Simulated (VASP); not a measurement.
# CaSi11HO24 (a cell with a defect) in VASP: electric field gradients with PBE

Aim: the electric field gradients of CaSi11HO24 (a cell with a defect) with PBE.

Program: VASP 6.6.1. These are calculated values, not measurements. Logs are shortened: lines on timing, memory, paths and dates and some standing lists are left out, and cuts for length are marked.

## Step 1: The cell of the first run

The cell holds a defect, 37 atoms: a = 7.454 Å, b = 7.454 Å, c = 10.042 Å, α = 70.32°, β = 70.32°, γ = 71.37°.

## Step 2: Electric field gradients, PBE, collinear spin

INCAR

```
ALGO = Normal
EDIFF = 1E-8
ENCUT = 520
GGA = PE
GGA_COMPAT = F
ISIF = 2
ISMEAR = -1
ISPIN = 2
LASPH = T
LCHARG = F
LEFG = T
LORBIT = 11
LREAL = F
LWAVE = F
MAGMOM = 0 0 0 0 0 0 0 0 0 0 0 0.03 0 0.01 0 0 0.25 0.24 0 0 0 0 0.02 0 0.01 0 0.01 0 0 0 0 0.11 0 0 0 0.12 0
NBANDS = 128
NELM = 200
NUPDOWN = 1.0
PREC = Accurate
SIGMA = 0.01
```

KPOINTS

```
Automatic mesh
0
Gamma
  1 1 1
  0.25 0.25 0.25
```

POSCAR

```
CaSi11HO24
1.0
   -2.5104095144      4.3481568267      5.5092742089
    5.0208190287      0.0000000000      5.5092742089
    5.0208190287      8.6963136534      0.0000000000
Si O Ca H
11 24 1 1
Direct
    0.4049040000      0.9284293300      0.0357853300
    0.9049040000      0.4284293300      0.2857853300
    0.0000000000      0.0000000000      0.2617626700
    0.5000000000      0.5000000000      0.0117626700
    0.0950960000      0.5715706700      0.4524520000
    0.5950960000      0.0715706700      0.2024520000
    0.4049040000      0.9284293300      0.5357853300
    0.9049040000      0.4284293300      0.7857853300
    0.0000000000      0.0000000000      0.7617626700
    0.0950960000      0.5715706700      0.9524520000
    0.5950960000      0.0715706700      0.7024520000
    0.0622038000      0.4766467000      0.3409667000
    0.5622038000      0.9766467000      0.0909667000
    0.0640233200      0.8081605100      0.3886982900
    0.5640233200      0.3081605100      0.1386982900
    0.1820486300      0.0234685400      0.1161971300
    0.6820486300      0.5234685400      0.3661971300
    0.3179513700      0.4765314600      0.4689557200
    0.8179513700      0.9765314600      0.2189557200
    0.4359766800      0.6918394900      0.0747902100
    0.9359766800      0.1918394900      0.3247902100
    0.4377962000      0.0233533000      0.3603919500
    0.9377962000      0.5233533000      0.1103919500
    0.0622038000      0.4766467000      0.8409667000
    0.5622038000      0.9766467000      0.5909667000
    0.0640233200      0.8081605100      0.8886982900
    0.5640233200      0.3081605100      0.6386982900
    0.1820486300      0.0234685400      0.6161971300
    0.6820486300      0.5234685400      0.8661971300
    0.3179513700      0.4765314600      0.9689557200
    0.8179513700      0.9765314600      0.7189557200
    0.4359766800      0.6918394900      0.5747902100
    0.9359766800      0.1918394900      0.8247902100
    0.4377962000      0.0233533000      0.8603919500
    0.9377962000      0.5233533000      0.6103919500
    0.5000000000      0.5000000000      0.5117626700
    0.6208450000      0.1872930000      0.7169140000
```

Potentials or basis: VASP PAW PBE potentials, release 64 (Si, O, Ca_sv, H).

On the command line:

```bash
$ cat potpaw_PBE.64/Si/POTCAR potpaw_PBE.64/O/POTCAR potpaw_PBE.64/Ca_sv/POTCAR potpaw_PBE.64/H/POTCAR > POTCAR
$ mpirun -np 1 vasp_std > vasp.out
```

OUTCAR:

```text
EDIFF = 1E-8
   ENCUT = 520
   GGA = PE
   ISIF = 2
   ISMEAR = -1
   ISPIN = 2
   LASPH = T
   LORBIT = 11
   LREAL = F
   NELM = 200
   NUPDOWN = 1.0
   PREC = Accurate

 ion  position               nearest neighbor table
   1  0.405  0.928  0.036-  34 1.63  16 1.63  20 1.63  13 1.63   4 3.12  11 3.12   3 3.12   6 3.12

   2  0.905  0.428  0.286-  23 1.63  17 1.63  21 1.63  12 1.63   3 3.12  10 3.12  36 3.12   5 3.12

   3  0.000  0.000  0.262-  14 1.63  21 1.63  19 1.63  16 1.63   2 3.12   5 3.12   6 3.12   1 3.12
[... 17 lines left out ...]
  12  0.062  0.477  0.341-   5 1.63   2 1.63
  13  0.562  0.977  0.091-   6 1.63   1 1.63
  14  0.064  0.808  0.389-   3 1.63   5 1.63
  15  0.564  0.308  0.139-   4 1.63   6 1.63
  16  0.182  0.023  0.116-   1 1.63   3 1.63
  17  0.682  0.523  0.366-   2 1.63  36 1.63
  18  0.318  0.477  0.469-   5 1.63  36 1.63
  19  0.818  0.977  0.219-   6 1.63   3 1.63
  20  0.436  0.692  0.075-   4 1.63   1 1.63
  21  0.936  0.192  0.325-   3 1.63   2 1.63
  22  0.438  0.023  0.360-   7 1.63   6 1.63
  23  0.938  0.523  0.110-   2 1.63  10 1.63
  24  0.062  0.477  0.841-  10 1.63   8 1.63
  25  0.562  0.977  0.591-  11 1.63   7 1.63
  26  0.064  0.808  0.889-   9 1.63  10 1.63
  27  0.564  0.308  0.639-  37 1.05  36 1.63  11 1.63
  28  0.182  0.023  0.616-   7 1.63   9 1.63
  29  0.682  0.523  0.866-   8 1.63   4 1.63
  30  0.318  0.477  0.969-  10 1.63   4 1.63
  31  0.818  0.977  0.719-  11 1.63   9 1.63
  32  0.436  0.692  0.575-  36 1.63   7 1.63
  33  0.936  0.192  0.825-   9 1.63   8 1.63
  34  0.438  0.023  0.860-   1 1.63  11 1.63
  35  0.938  0.523  0.610-   8 1.63   5 1.63
  36  0.500  0.500  0.512-  27 1.63  32 1.63  18 1.63  17 1.63   7 3.12  11 3.12   5 3.12   2 3.12

  37  0.621  0.187  0.717-  11 1.01  27 1.05

 -----------------------------------------------------------------------------
|                                                                             |
|           W    W    AA    RRRRR   N    N  II  N    N   GGGG   !!!           |
|           W    W   A  A   R    R  NN   N  II  NN   N  G    G  !!!           |
|           W    W  A    A  R    R  N N  N  II  N N  N  G       !!!           |
|           W WW W  AAAAAA  RRRRR   N  N N  II  N  N N  G  GGG   !            |
|           WW  WW  A    A  R   R   N   NN  II  N   NN  G    G                |
|           W    W  A    A  R    R  N    N  II  N    N   GGGG   !!!           |
|                                                                             |
|     The distance between some ions is very small. Please check the          |
|     nearest-neighbor list in the OUTCAR file.                               |
|     I HOPE YOU KNOW WHAT YOU ARE DOING!                                     |
|                                                                             |
 -----------------------------------------------------------------------------

  LATTYP: Found a base centered monoclinic cell.
 ALAT       =    12.1085520585
 B/A-ratio  =     0.7181959999
 C/A-ratio  =     0.8293013078
 COS(beta)  =    -0.4146506539

  Lattice vectors:

 A1 = (   2.5104095144,  -4.3481568267,  -5.5092742089)
 A2 = (  -5.0208190287,   0.0000000000,  -5.5092742089)
 A3 = (   5.0208190287,   8.6963136534,   0.0000000000)

Analysis of symmetry for initial positions (statically):
=====================================================================
 Subroutine PRICEL returns:
 Original cell was already a primitive cell.

 Routine SETGRP: Setting up the symmetry group for a
 base centered monoclinic supercell.

 Subroutine GETGRP returns: Found  1 space group operations
 (whereof  1 operations were pure point group operations)
 out of a pool of  4 trial point group operations.

The static configuration has the point symmetry C_1 .

Analysis of symmetry for dynamics (positions and initial velocities):
=====================================================================
 Subroutine PRICEL returns:
 Original cell was already a primitive cell.

 Routine SETGRP: Setting up the symmetry group for a
 base centered monoclinic supercell.

 Subroutine GETGRP returns: Found  1 space group operations
 (whereof  1 operations were pure point group operations)
 out of a pool of  4 trial point group operations.

The dynamic configuration has the point symmetry C_1 .

Analysis of structural, dynamic, and magnetic symmetry:
=====================================================================
[... 200 lines left out ...]
  free energy    TOTEN  =      -259.25444351 eV

  energy without entropy =     -259.25444206  energy(sigma->0) =     -259.25444278

 E-fermi :   1.7763     XC(G=0):  -8.9398

 val. band max:        1.6553677471   @ k =   0.2500   0.2500   0.2500
 cond. band min:       1.8973284339   @ k =   0.2500   0.2500   0.2500
 fundamental gap:      0.2419606868
 Fermi energy:         1.8112348602

 spin component 1

 k-point     1 :       0.2500    0.2500    0.2500
  band No.  band energies     occupation
      1     -33.6175      1.00000
      2     -21.4176      1.00000
      3     -18.9861      1.00000
      4     -18.7515      1.00000
      5     -18.5474      1.00000
      6     -18.4106      1.00000
[... 103 lines left out ...]
    110       9.5972      0.00000
    111       9.7549      0.00000
 Fermi energy:         1.7763481248

 spin component 2

 k-point     1 :       0.2500    0.2500    0.2500
  band No.  band energies     occupation
      1     -33.4331      1.00000
      2     -21.3865      1.00000
      3     -18.7396      1.00000
      4     -18.6138      1.00000
      5     -18.4160      1.00000
      6     -18.3638      1.00000
[... 103 lines left out ...]
    110       9.6120      0.00000
    111       9.7626      0.00000
 [bands above 111 left out]

------------------------ aborting loop because EDIFF is reached ----------------------------------------

  FORCE on cell =-STRESS in cart. coord.  units (eV):
  Direction    XX          YY          ZZ          XY          YZ          ZX
  --------------------------------------------------------------------------------------
  -------------------------------------------------------------------------------------
  Total       48.6414561     39.9113746     55.6395534      2.1360078      5.3182829     13.5733802
  in kB      161.9880591    132.9147323    185.2934511      7.1134334     17.7111952     45.2027074
  external PRESSURE =     160.0654142 kB  Pullay stress =       0.0000000 kB

 VOLUME and BASIS-vectors are now :
 -----------------------------------------------------------------------------
  energy-cutoff  :      520.00
  volume of cell :      481.10
      direct lattice vectors                 reciprocal lattice vectors
    -2.510409514  4.348156827  5.509274209    -0.099585346  0.057495626  0.090756056
     5.020819029  0.000000000  5.509274209     0.099585346 -0.057495626  0.090756056
     5.020819029  8.696313653  0.000000000     0.049792673  0.086243439 -0.045378028

 POSITION                                       TOTAL-FORCE (eV/Angst)
 -----------------------------------------------------------------------------------
      3.82467      2.07179      7.34570         0.280233      0.575434     -0.340776
      1.31426      6.41994      7.34570         0.069984      0.004542      0.122474
      1.31426      2.27637      0.00000         0.084222      0.156586     -0.150968
      1.31426      2.27637      5.50927         0.059989      0.186789     -0.083568
      4.90270      4.34816      3.67285        -0.130709      0.079482     -0.063870
     -0.11812      4.34816      3.67285         0.192423      0.311183     -0.148215
[... 29 lines left out ...]
      3.82467      6.62453      5.50927        -0.547203     -2.680545      0.522294
      2.98128      8.93404      4.45225        16.929424      6.934803     22.276862
 -----------------------------------------------------------------------------------
    total drift:                               -0.000000     -0.001354      0.000269

  FREE ENERGIE OF THE ION-ELECTRON SYSTEM (eV)
  ---------------------------------------------------
  free  energy   TOTEN  =      -259.2544435146 eV

  energy  without entropy=     -259.2544420554  energy(sigma->0) =     -259.25444278

 Electric field gradients (V/A^2)
---------------------------------------------------------------------
 ion       V_xx      V_yy      V_zz      V_xy      V_xz      V_yz
---------------------------------------------------------------------
   1      -3.738     6.164    -2.426    -5.195    -0.179    -1.326
   2     -14.017    10.769     3.248    -0.322     5.607    -2.439
   3      -2.414     3.906    -1.492     6.580    -1.412     0.506
   4      -2.604     4.278    -1.674     6.649    -0.799     0.595
   5       4.505    -8.591     4.087    10.561     3.448    -4.736
   6       7.939    -6.036    -1.903    -0.088     1.276     0.257
[... 29 lines left out ...]
  36      41.949   -73.428    31.479  -120.192  -153.219    34.133
  37      -5.976   -28.723    34.699     9.143    74.167    13.436
---------------------------------------------------------------------

 Electric field gradients after diagonalization (V/A^2)
 (convention: |V_zz| > |V_xx| > |V_yy|)
----------------------------------------------------------------------
 ion       V_xx      V_yy      V_zz     asymmetry (V_yy - V_xx)/ V_zz
----------------------------------------------------------------------
   1      -6.095    -2.415     8.510       0.432
   2      11.651     4.034   -15.684       0.486
   3      -6.947    -1.109     8.057       0.725
   4      -6.841    -1.484     8.325       0.643
   5      10.482     5.660   -16.142       0.299
   6      -6.054    -2.048     8.102       0.494
[... 29 lines left out ...]
  36    -170.989   -60.213   231.201       0.479
  37     -62.567   -30.855    93.423       0.339
----------------------------------------------------------------------

           NMR quadrupolar parameters

 Cq : quadrupolar parameter    Cq=e*Q*V_zz/h
 eta: asymmetry parameters     (V_yy - V_xx)/ V_zz
 Q  : nuclear electric quadrupole moment in mb (millibarn)
----------------------------------------------------------------------
 ion       Cq(MHz)       eta       Q (mb)
----------------------------------------------------------------------
   1       0.021       0.432       1.000
   2      -0.038       0.486       1.000
   3       0.019       0.725       1.000
   4       0.020       0.643       1.000
   5      -0.039       0.299       1.000
   6       0.020       0.494       1.000
[... 29 lines left out ...]
  36       0.559       0.479       1.000
  37       0.226       0.339       1.000
----------------------------------------------------------------------

 total charge

# of ion       s       p       d       tot
------------------------------------------
    1        0.636   0.976   0.000   1.612
    2        0.652   0.991   0.000   1.643
    3        0.637   0.976   0.000   1.613
    4        0.637   0.976   0.000   1.613
    5        0.650   0.989   0.000   1.640
    6        0.636   0.976   0.000   1.612
[... 29 lines left out ...]
   36        2.240   6.095   1.720  10.055
   37        0.831   0.150   0.000   0.981
--------------------------------------------------
tot         47.630 105.271   1.720 154.621

 magnetization (x)

# of ion       s       p       d       tot
------------------------------------------
    1       -0.000   0.000   0.000   0.000
    2        0.000   0.004   0.000   0.004
    3       -0.000   0.000   0.000  -0.000
    4        0.000   0.000   0.000   0.000
    5        0.001   0.004   0.000   0.005
    6       -0.000  -0.000   0.000  -0.000
[... 29 lines left out ...]
   36       -0.000   0.115   0.045   0.160
   37       -0.001   0.000   0.000  -0.000
--------------------------------------------------
tot          0.022   0.798   0.045   0.865
```

It took 7.7 min on 1 thread of Intel Xeon (Emerald Rapids), shared host; peak memory 0.81 GiB.

What came out:

```
Free energy                                           : -259.2544 eV
Pressure                                              : 16.0 GPa
Largest force                                         : 30.247 eV/Å
Net moment                                            : 1.00 μB per cell
Site moments                                          : Si +0.00, -0.00, +0.01 (each value once); O +0.03, +0.00, +0.01, +0.25, +0.23, +0.02, +0.11 (each value once); Ca +0.16; H -0.00 μB
Largest electric field gradient by atom               : Si +8.5, -15.7, +8.1, +8.3, -16.1, -19.2, +8.4, +9.6, +8.2, -89.4 (each value once); O +89.6, +95.1, +92.1, +94.4, +94.9, +78.6, +84.9, +94.7, +94.5, +91.5, +93.6, +90.6, +94.6, +93.9, +258.2, +95.0, +93.4, +94.2, +87.8, +55.8, +92.0 (each value once); Ca +231.2; H +93.4 V/Å²
Valence electrons inside the program's atomic spheres : Si 1.61, 1.64, 1.90 (each value once); O 5.23, 5.24, 5.19, 5.20, 5.22 (each value once); Ca 10.05; H 0.98
```

Forces on the atoms (eV/Å):
```
Si    0.280   0.575  -0.341
Si    0.070   0.005   0.122
Si    0.084   0.157  -0.151
Si    0.060   0.187  -0.084
Si   -0.131   0.079  -0.064
Si    0.192   0.311  -0.148
Si   -0.527   0.122  -1.144
Si    0.011  -0.197   0.351
Si   -0.599   0.680   0.935
Si    0.035   0.054  -0.086
Si  -17.707  -6.816 -23.556
O    -0.083  -0.012   0.100
O    -0.107  -0.256  -0.019
O     0.180  -0.213   0.081
O    -0.030  -0.153   0.069
O    -0.166  -0.080   0.134
O    -9.997  -3.915  10.618
O     1.264 -10.605 -10.810
O    -0.016  -0.064   0.067
O     0.015  -0.154   0.125
O    -0.206   0.058  -0.080
O    -0.034  -0.252   0.337
O    -0.295  -0.230   0.212
O    -0.015  -0.006  -0.048
O     0.505   0.585   0.896
O     0.120  -0.174  -0.028
O    -4.959  14.239  -6.933
O     0.921  -0.172  -0.238
O    -0.033   0.001  -0.026
O    -0.054  -0.016   0.011
O     0.120  -0.302  -0.233
O    14.448   2.498   7.490
O    -0.008  -0.108  -0.252
O    -0.090  -0.275   0.274
O     0.369   0.196  -0.381
Ca   -0.547  -2.681   0.522
H    16.929   6.935  22.277
```

Stress tensor (GPa, compression positive):
```
16.20  0.71  4.52
 0.71 13.29  1.77
 4.52  1.77 18.53
```

Electric field gradients, principal values (V/Å²):
```tsv
atom	least	middle	greatest (by size)
1 Si	-2.415	-6.095	8.510
2 Si	4.034	11.651	-15.684
3 Si	-1.109	-6.947	8.057
4 Si	-1.484	-6.841	8.325
5 Si	5.660	10.482	-16.142
6 Si	-2.048	-6.054	8.102
7 Si	2.746	16.435	-19.181
8 Si	-1.374	-7.063	8.438
9 Si	-2.226	-7.332	9.558
10 Si	-2.102	-6.101	8.203
11 Si	40.651	48.716	-89.367
12 O	-34.937	-54.680	89.617
13 O	-39.341	-55.732	95.073
14 O	-35.330	-56.802	92.132
15 O	-38.217	-56.203	94.420
16 O	-39.304	-55.578	94.882
17 O	-2.016	-76.600	78.616
18 O	-11.987	-72.904	84.891
19 O	-39.008	-55.713	94.721
20 O	-37.924	-56.596	94.520
21 O	-34.096	-57.444	91.540
22 O	-36.430	-57.152	93.583
23 O	-34.082	-56.529	90.611
24 O	-38.784	-55.851	94.636
25 O	-39.020	-54.837	93.856
26 O	-36.656	-57.840	94.496
27 O	-111.568	-146.609	258.177
28 O	-43.972	-50.984	94.956
29 O	-39.285	-54.106	93.391
30 O	-37.521	-56.649	94.170
31 O	-20.809	-67.039	87.848
32 O	-3.110	-52.640	55.750
33 O	-40.721	-53.224	93.945
34 O	-37.312	-54.661	91.973
35 O	-40.319	-53.303	93.622
36 Ca	-60.213	-170.989	231.201
37 H	-30.855	-62.567	93.423
```

Caveat: the k points lie up to 0.92 Å⁻¹ apart, too coarse for converged energies, forces and pressures; without QUAD_EFG the Cq values of the log hold for a quadrupole moment of 1 mb, not for the nuclei; the total moment is fixed, so each spin has its own Fermi level and the state may be an excited one.
